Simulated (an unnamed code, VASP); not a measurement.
## Two plane-wave programs on GaAsSe2

```
Ga As Se
1.0
     2.97134    0.00000    0.00000
    -1.48567    2.57326    0.00000
     0.00000    0.00000   11.03626
Ga As Se
1 1 2
Cartesian
  0.0000 0.0000 0.0000
  0.0000 0.0000 5.5181
  0.0000 0.0000 2.8099
  0.0000 0.0000 8.2263
```

Alike in both runs: functional PBE; k mesh 12 × 12 × 6; occupations gaussian, width 0.1 eV; no spin polarisation.

The unnamed code relaxed the structure, and its values are those at the end. VASP's run is a single point on that final structure, the one shown.

|  | VASP | unnamed code |
| --- | --- | --- |
| version | VASP 6.6.1 | unnamed code |
| potentials or method | VASP PAW PBE potentials, release 64 (Ga_d, As, Se) | scalar-relativistic, plane waves, PAW |
| plane-wave cutoff (eV) | 520 | 420 |
| valence electrons in the cell | 30 | 60 |

VASP gave:

| Quantity | Value |
| --- | --- |
| gap on the k mesh at the Fermi level (eV) | none |
| pressure (GPa) | 0.1 |

**Question.** What did the unnamed code give for the same quantities?

**Answer.** gap on the k mesh at the Fermi level (eV): none; pressure (GPa): 0.0.

A gap of «none» marks a metal or a gap that the smearing closes. The functional is the same, so the differences come from potentials, cutoffs and numerics. VASP's potentials hold 30 valence electrons a cell and the unnamed code's 60, so a difference there can come from the potentials and not from the codes.

Run times:

- unnamed code: 267 s of wall time on 1 thread of an Intel Xeon Platinum 8488C (Sapphire Rapids), started by `dft run input.yaml --threads 1 --pin off --max-ram 2560MiB --backend cpu --events-out ev --progress --plain --runs-dir out`.

Each time is that of a single run on a host shared with other jobs, which can slow it. The unnamed code's time covers its whole relaxation, of 17 steps. The unnamed code was a development build. These times show the scale of the cost.
